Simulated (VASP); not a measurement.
# TePt (F-43m) in VASP: elastic constants with PBE

Aim: the elastic constants of TePt with PBE.

Program: VASP 6.6.1. These are calculated values, not measurements. Logs are shortened: lines on timing, memory, paths and dates and some standing lists are left out, and cuts for length are marked.

**1. The cell of the first run**

The structure is cubic, space group F-43m (No. 216). Conventional cell: a = 5.746 Å, b = 5.746 Å, c = 5.746 Å, α = 90.00°, β = 90.00°, γ = 90.00°. Within 3.3 Å of Te (site symmetry -43m) lie 4 Pt at 2.49 Å. Within 3.3 Å of Pt (site symmetry -43m) lie 4 Te at 2.49 Å.

**2. Elastic constants, PBE**

INCAR reads:

```
ALGO = Normal
EDIFF = 1E-8
ENCUT = 500
GGA = PE
GGA_COMPAT = False
IBRION = 6
ISIF = 3
ISMEAR = -1
LASPH = True
LCHARG = False
LREAL = False
LWAVE = False
NBANDS = 15
NELM = 120
NFREE = 2
NSW = 1
POTIM = 0.015
PREC = Accurate
SIGMA = 0.05
```

KPOINTS reads:

```
k-points
0
Gamma
  6 6 6
```

POSCAR reads:

```
TePt
1.0
    0.0000000000      2.8730281600      2.8730281600
    2.8730281600      0.0000000000      2.8730281600
    2.8730281600      2.8730281600      0.0000000000
Te Pt
1 1
Direct
    0.7500000000      0.7500000000      0.7500000000
    0.0000000000      0.0000000000      0.0000000000
```

Potentials or basis: VASP PAW PBE potentials, release 64 (Te, Pt).

The run is started by

```bash
$ cat potpaw_PBE.64/Te/POTCAR potpaw_PBE.64/Pt/POTCAR > POTCAR
$ mpirun -np 1 vasp_std > vasp.out
```

OUTCAR:

```text
EDIFF = 1E-8
   ENCUT = 500
   GGA = PE
   IBRION = 6
   ISIF = 3
   ISMEAR = -1
   LASPH = True
   LREAL = False
   NELM = 120
   NFREE = 2
   NSW = 1
   POTIM = 0.015
   PREC = Accurate

 ion  position               nearest neighbor table
   1  0.750  0.750  0.750-   2 2.49   2 2.49   2 2.49   2 2.49
   2  0.000  0.000  0.000-   1 2.49   1 2.49   1 2.49   1 2.49

  LATTYP: Found a face centered cubic cell.
 ALAT       =     5.7460563200

  Lattice vectors:

 A1 = (   0.0000000000,   2.8730281600,   2.8730281600)
 A2 = (   2.8730281600,   0.0000000000,   2.8730281600)
 A3 = (   2.8730281600,   2.8730281600,   0.0000000000)

Analysis of symmetry for initial positions (statically):
=====================================================================
 Subroutine PRICEL returns:
 Original cell was already a primitive cell.

 Routine SETGRP: Setting up the symmetry group for a
 face centered cubic supercell.

 Subroutine GETGRP returns: Found 24 space group operations
 (whereof 24 operations were pure point group operations)
 out of a pool of 48 trial point group operations.

The static configuration has the point symmetry T_d .

Analysis of symmetry for dynamics (positions and initial velocities):
=====================================================================
 Subroutine PRICEL returns:
 Original cell was already a primitive cell.

 Routine SETGRP: Setting up the symmetry group for a
 face centered cubic supercell.

 Subroutine GETGRP returns: Found 24 space group operations
 (whereof 24 operations were pure point group operations)
 out of a pool of 48 trial point group operations.

The dynamic configuration has the point symmetry T_d .

 Subroutine INISYM returns: Found 24 space group operations
 (whereof 24 operations are pure point group operations),
 and found     1 'primitive' translations

----------------------------------------------------------------------------------------

                                     Primitive cell

  volume of cell :      47.4296

  direct lattice vectors                    reciprocal lattice vectors
     0.000000000  2.873028160  2.873028160    -0.174032405  0.174032405  0.174032405
     2.873028160  0.000000000  2.873028160     0.174032405 -0.174032405  0.174032405
     2.873028160  2.873028160  0.000000000     0.174032405  0.174032405 -0.174032405

  length of vectors
     4.063075389  4.063075389  4.063075389     0.301432967  0.301432967  0.301432967

  position of ions in fractional coordinates (direct lattice)
     0.750000000  0.750000000  0.750000000
     0.000000000  0.000000000  0.000000000

  ion indices of the primitive-cell ions
   primitive index   ion index
                 1           1
                 2           2

----------------------------------------------------------------------------------------

 KPOINTS: k-points

Automatic generation of k-mesh.
 Grid dimensions read from file:
 generate k-points for:    6    6    6

 Generating k-lattice:

  Cartesian coordinates                     Fractional coordinates (reciprocal lattice)
    -0.029005401  0.029005401  0.029005401     0.166666667  0.000000000  0.000000000
[... 103 lines left out ...]
  FORCE on cell =-STRESS in cart. coord.  units (eV):
  Direction    XX          YY          ZZ          XY          YZ          ZX
  --------------------------------------------------------------------------------------
  -------------------------------------------------------------------------------------
  Total        5.2799649      5.2799649      5.2799649      0.0000000      0.0000000      0.0000000
  in kB      178.3577469    178.3577469    178.3577469      0.0000000      0.0000000      0.0000000
  external PRESSURE =     178.3577469 kB  Pullay stress =       0.0000000 kB
[... 89 lines left out ...]
  FREE ENERGIE OF THE ION-ELECTRON SYSTEM (eV)
  ---------------------------------------------------
  free  energy   TOTEN  =        -9.0283881947 eV

  energy  without entropy=       -9.0220269024  energy(sigma->0) =       -9.02520755

[... ionic steps 4 to 14 ...]

--------------------------------------- Ionic step       15  -------------------------------------------

 number of electron      15.9999999 magnetization

------------------------ aborting loop because EDIFF is reached ----------------------------------------
[... 67 lines left out ...]
--------------------------------------- Ionic step       17  -------------------------------------------

 number of electron      16.0000000 magnetization

 Free energy of the ion-electron system (eV)
  ---------------------------------------------------
  ext. energy  EPLUGINS =         0.00000000
  ---------------------------------------------------
  free energy    TOTEN  =        -9.11136769 eV

  energy without entropy =       -9.10493377  energy(sigma->0) =       -9.10815073

 E-fermi :   8.0568     XC(G=0): -10.4901

 val. band max:        7.9691250139   @ k =   0.0000   0.5000   0.1667
 cond. band min:       8.2809605719   @ k =   0.1667   0.3333  -0.1667
 fundamental gap:      0.3118355580
 Fermi energy:         8.0567844220

 k-point     1 :       0.0000    0.0000    0.0000
  band No.  band energies     occupation
      1      -5.7295      2.00000
      2       2.2500      2.00000
      3       2.2760      2.00000
      4       2.3034      2.00000
      5       4.5889      2.00000
      6       4.5897      2.00000
      7      10.4492      0.00000
      8      11.2307      0.00000
      9      11.2684      0.00000
     10      11.2966      0.00000
     11      13.8030      0.00000
     12      13.8072      0.00000
     13      13.8137      0.00000
     14      16.7703      0.00000
[... 401 lines left out ...]
      2       1.7195      2.00000
      3       2.5587      2.00000
      4       2.7659      2.00000
      5       4.5626      2.00000
      6       4.7131      2.00000
      7       5.1547      2.00000
      8       7.9691      1.70471
      9       8.3370      0.00734
     10      12.4080      0.00000
     11      14.3732      0.00000
     12      16.0197      0.00000
     13      16.8438      0.00000
     14      18.6674      0.00000
     15      20.3439      0.00000

 [... further k-points ...]

------------------------ aborting loop because EDIFF is reached ----------------------------------------

  FORCE on cell =-STRESS in cart. coord.  units (eV):
  Direction    XX          YY          ZZ          XY          YZ          ZX
  --------------------------------------------------------------------------------------
  -------------------------------------------------------------------------------------
  Total        5.2808655      5.2862719      5.2862719      0.0000000      0.3319868      0.0000000
  in kB      178.3881676    178.5707966    178.5707966      0.0000000     11.2145471      0.0000000
  external PRESSURE =     178.5099202 kB  Pullay stress =       0.0000000 kB
[... 17 lines left out ...]
  FREE ENERGIE OF THE ION-ELECTRON SYSTEM (eV)
  ---------------------------------------------------
  free  energy   TOTEN  =        -9.1113676947 eV

  energy  without entropy=       -9.1049337696  energy(sigma->0) =       -9.10815073

 INTERNAL STRAIN TENSORS FROM STRAINED CELLS
 ============================================

 INTERNAL STRAIN TENSOR FOR ION    1 for displacements in x,y,z  (eV/Angst):
          X           Y           Z          XY          YZ          ZX
  --------------------------------------------------------------------------------
  x    -0.00000    -0.00000    -0.00000    -0.00000    22.08687     0.00000
  y    -0.00000     0.00000    -0.00000     0.00000     0.00000    22.08519
  z    -0.00000    -0.00000     0.00000    22.08604     0.00000     0.00000

 INTERNAL STRAIN TENSORS FROM DISPLACED ATOMS
 ============================================

 INTERNAL STRAIN TENSOR FOR ION    1 for displacements in x,y,z  (eV/Angst):
          X           Y           Z          XY          YZ          ZX
  --------------------------------------------------------------------------------
  x     0.00000     0.00000     0.00000     0.00000    22.13054     0.00000
  y    -0.00000     0.00000    -0.00000     0.00000     0.00000    22.13054
  z     0.00000     0.00000     0.00000    22.13054     0.00000     0.00000

 INTERNAL STRAIN TENSOR FOR ION    2 for displacements in x,y,z  (eV/Angst):
          X           Y           Z          XY          YZ          ZX
  --------------------------------------------------------------------------------
  x     0.00000     0.00000     0.00000     0.00000   -22.13109     0.00000
  y     0.00000     0.00000     0.00000     0.00000     0.00000   -22.13109
  z     0.00000     0.00000     0.00000   -22.13109     0.00000     0.00000

 Eigenvectors and eigenvalues of the dynamical matrix
 ----------------------------------------------------

   1 f  =    6.626439 THz    41.635142 2PiTHz  221.034201 cm-1    27.404736 meV
             X         Y         Z           dx          dy          dz
      4.309542  4.309542  4.309542     0.000000   -0.000000    0.777587
      0.000000  0.000000  0.000000     0.000000    0.000000   -0.628775
[... 21 lines left out ...]
   6 f/i=    0.000544 THz     0.003419 2PiTHz    0.018149 cm-1     0.002250 meV
             X         Y         Z           dx          dy          dz
      4.309542  4.309542  4.309542    -0.325795   -0.438221   -0.311734
      0.000000  0.000000  0.000000    -0.402901   -0.541935   -0.385512

--------------------------------------------------------------------------------------------------------

 ELASTIC MODULI CONTR FROM IONIC RELAXATION (kBar)
 Direction    XX          YY          ZZ          XY          YZ          ZX
 --------------------------------------------------------------------------------
 XX          -0.0000     -0.0000     -0.0000     -0.0000     -0.0000      0.0000
 YY          -0.0000     -0.0000     -0.0000     -0.0000     -0.0000     -0.0000
 ZZ          -0.0000     -0.0000     -0.0000     -0.0000     -0.0000      0.0000
 XY          -0.0000     -0.0000     -0.0000  -1193.7703      0.0000      0.0000
 YZ          -0.0000     -0.0000     -0.0000      0.0000  -1193.7703     -0.0000
 ZX           0.0000     -0.0000      0.0000      0.0000     -0.0000  -1193.7703
 --------------------------------------------------------------------------------

 TOTAL ELASTIC MODULI (kBar)
 Direction    XX          YY          ZZ          XY          YZ          ZX
 --------------------------------------------------------------------------------
 XX        1414.1650   1582.1465   1582.1465     -0.0000     -0.0000      0.0000
 YY        1582.1465   1414.1650   1582.1465     -0.0000     -0.0000     -0.0000
 ZZ        1582.1465   1582.1465   1414.1650     -0.0000     -0.0000      0.0000
 XY          -0.0000     -0.0000     -0.0000   -157.0198      0.0000      0.0000
 YZ          -0.0000     -0.0000     -0.0000      0.0000   -157.0198     -0.0000
 ZX           0.0000     -0.0000      0.0000      0.0000     -0.0000   -157.0198
 --------------------------------------------------------------------------------
```

It took 7.1 min on 1 thread of Intel Xeon (Emerald Rapids), shared host; peak memory 0.24 GiB.

Results:

```yaml
Elastic_constants_C11_C12_C44: 159, 176, -16 GPa
Voigt_bulk_modulus: 170 GPa
Highest_phonon_frequency_at_Γ_LO-TO_splitting_left_out: 221 cm⁻¹
```

Phonon frequencies in cm⁻¹ (negative: imaginary):
```csv
q point,frequencies
"(0.000, 0.000, 0.000)",0 0 0 221 221 221
```

Elastic tensor in Voigt notation (GPa, in the Cartesian axes of the cell as first typed):
```
159 176 176   0   0   0
176 159 176   0   0   0
176 176 159   0   0   0
  0   0   0 -16   0   0
  0   0   0   0 -16   0
  0   0   0   0   0 -16
```

Clamped-ion elastic tensor (GPa):
```
159 176 176   0   0   0
176 159 176   0   0   0
176 176 159   0   0   0
  0   0   0 104   0   0
  0   0   0   0 104   0
  0   0   0   0   0 104
```

On the elastic constants: the cell is under a pressure of 17.8 GPa, the mean of the first three numbers on OUTCAR's first "in kB" line. VASP's IBRION = 6 tables leave the pressure out of the nine constants of the upper-left block (C11, C12, …, C33). This is a convention, and it matters only for a stressed cell: the moduli and the test of stability need the slopes of stress against strain, which include it. So 17.8 GPa was added to those nine, and the others, such as C44, are unchanged. That makes C11 159 GPa in place of 141, and the Voigt bulk modulus 170 GPa in place of 153. The table in the OUTCAR excerpt is as VASP printed it.

Caveat: the cell is under stress, which shifts elastic constants; the elastic tensor has a negative eigenvalue, so either the cell is unstable as it stands or the mesh is too thin; spin-orbit coupling is left out, which moves the levels of the heavy elements.
